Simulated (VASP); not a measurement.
Wanted: the native input for a VASP 6.6.1 run.

```yaml
Task: single point
Functional: PBE
Potentials_or_basis: VASP PAW PBE potentials, release 64 (Pa, H)
Cutoff: 520 eV
k_mesh: 12 × 12 × 12
Occupations: gaussian, width 0.05 eV
Spin: collinear spin
Starting_moments: "[0.66, 0.0, 0.0] μB"
Dipole_correction: no
k_mesh_for_the_DOS: 18 × 18 × 18
Occupations_for_the_DOS: tetrahedron
Further_INCAR_settings: ALGO = Normal; EDIFF = 1e-06
```

Crystal: PaH2.

```
Pa H
1.0
     0.00000    2.64521    2.64521
     2.64521    0.00000    2.64521
     2.64521    2.64521    0.00000
Pa H
1 2
Direct
  0.00000 0.00000 0.00000
  0.25000 0.25000 0.25000
  0.75000 0.75000 0.75000
```

One way to write it, as run:

POSCAR

```
PaH2
1.0
    0.0000000000      2.6452096863      2.6452096863
    2.6452096863      0.0000000000      2.6452096863
    2.6452096863      2.6452096863      0.0000000000
Pa H
1 2
Direct
    0.0000000000      0.0000000000      0.0000000000
    0.2500000000      0.2500000000      0.2500000000
    0.7500000000      0.7500000000      0.7500000000
```

INCAR.step1

```
ALGO = Normal
EDIFF = 1E-6
ENCUT = 520
GGA = PE
ISIF = 2
ISMEAR = 0
ISPIN = 2
LASPH = T
LCHARG = T
LMAXMIX = 6
LREAL = F
LWAVE = F
MAGMOM = 0.66 0 0
NBANDS = 18
NELM = 150
PREC = Accurate
SIGMA = 0.05
```

KPOINTS.step1

```
k-points
0
Gamma
  12 12 12
```

INCAR.step2

```
ALGO = Normal
EDIFF = 1E-6
ENCUT = 520
GGA = PE
ICHARG = 11
ISIF = 2
ISMEAR = -5
ISPIN = 2
LASPH = T
LCHARG = F
LMAXMIX = 6
LORBIT = 11
LREAL = F
LWAVE = F
MAGMOM = 0.66 0 0
NEDOS = 1001
NELM = 150
PREC = Accurate
SIGMA = 0.05
```

KPOINTS.step2

```
k-points
0
Gamma
  18 18 18
```

Potentials or basis: VASP PAW PBE potentials, release 64 (Pa, H).

Command:

```bash
$ cat potpaw_PBE.64/Pa/POTCAR potpaw_PBE.64/H/POTCAR > POTCAR
$ cp INCAR.step1 INCAR
$ cp KPOINTS.step1 KPOINTS
$ mpirun -np 1 vasp_std > vasp.out
$ cp INCAR.step2 INCAR
$ cp KPOINTS.step2 KPOINTS
$ mpirun -np 1 vasp_std > vasp.out
```

Results of the run:

* Net moment: 1.06 μB per cell
* Site moments: Pa +0.89; H -0.00 μB
* Valence electrons inside the program's atomic spheres: Pa 10.56; H 0.58

It took 3.6 min on 1 thread of Intel(R) Xeon(R) Platinum 8259CL CPU @ 2.50GHz (Skylake/Cascade Lake), on a shared host, peak memory 0.3 GiB.
